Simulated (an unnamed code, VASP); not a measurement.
**SiO2 in VASP and in the unnamed code**

The input INCAR:

```
PREC = Accurate ; ENCUT = 600
EDIFF = 1E-6 ; ISMEAR = 0
SIGMA = 0.02 ; LREAL = False
LASPH = True ; NELM = 80
ALGO = Normal ; ISIF = 3
LWAVE = False ; LCHARG = False
GGA = CA ; IBRION = 2
NSW = 80 ; EDIFFG = -0.01
```

KPOINTS

```
Automatic mesh
0
Gamma
  8 8 8
```

File POSCAR:

```
SiO2
1.0
   -2.3740500000      2.3740500000      3.7440000000
    2.3740500000     -2.3740500000      3.7440000000
    2.3740500000      2.3740500000     -3.7440000000
Si O
2 4
Direct
    0.0000000000      0.0000000000      0.0000000000
    0.7500000000      0.2500000000      0.5000000000
    0.9983800000      0.6250000000      0.8733800000
    0.3750000000      0.2483800000      0.3733800000
    0.7516200000      0.1250000000      0.1266200000
    0.8750000000      0.0016200000      0.6266200000
```

Input for the unnamed code:

```yaml
crystal:
  lattice:
    - [-2.37405, 2.37405, 3.744]
    - [2.37405, -2.37405, 3.744]
    - [2.37405, 2.37405, -3.744]
  atoms:
    - { symbol: Si, position: [0.0, 0.0, 0.0] }
    - { symbol: Si, position: [0.75, 0.25, 0.5] }
    - { symbol: O, position: [0.99838, 0.625, 0.87338] }
    - { symbol: O, position: [0.375, 0.24838, 0.37338] }
    - { symbol: O, position: [0.75162, 0.125, 0.12662] }
    - { symbol: O, position: [0.875, 0.00162, 0.62662] }
basis:
  ecutwfc: 420
kpoints:
  mp_grid: { grid: [8, 8, 8] }
hamiltonian:
  xc: lda
scf:
  occupations: { method: gaussian, width: 0.02 }
output:
  forces: true
  stress: true
  eigenvalues: true
relax:
  adjacent_minimum: "off"
  f_tol: 0.01
  max_steps: 60
  cell: { stress_tol: 0.05 }
```

Alike in both runs: task relaxation of cell and atoms; functional LDA; k mesh 8 × 8 × 8; occupations gaussian, width 0.02 eV; no spin polarisation.

```csv
,VASP,unnamed code
version,VASP 6.6.1,unnamed code
potentials or method,"VASP PAW LDA potentials, release 64 (Si, O)","scalar-relativistic, plane waves, PAW"
plane-wave cutoff (eV),600,420
valence electrons in the cell,32,32
```

The unnamed code gave:

```
gap on the k mesh at the Fermi level, each at its own relaxed structure (eV)  : 5.77
relaxed volume (Å³/atom)                                                      : 14.73
relaxed length of the cell vector where the two differ most in proportion (Å) : 5.040
```

Problem. What did VASP give for the same quantities?

Solution. gap on the k mesh at the Fermi level, each at its own relaxed structure (eV): 5.76; relaxed volume (Å³/atom): 14.74; relaxed length of the cell vector where the two differ most in proportion (Å): 5.040.

LDA's correlation is that of Perdew and Zunger in VASP and of Perdew and Wang (1992) in the unnamed code.

Time and hardware:

|  | VASP | unnamed code |
| --- | --- | --- |
| wall time | not given | 152 s |
| run on | 1 core | 1 thread |
| processor | Intel Xeon Platinum 8259CL (Skylake/Cascade Lake) | Arm Neoverse V1 |
| launch command | `mpirun -np 1 vasp_std > vasp.out` | `dft run input.yaml --threads 1 --pin off --max-ram 2560MiB --backend cpu --events-out ev --progress --plain --runs-dir out` |

Each run was timed once on a host shared with other jobs, which can slow it. The unnamed code's time covers its whole relaxation, of 11 steps. The unnamed code was a development build. These times show the scale of the cost.
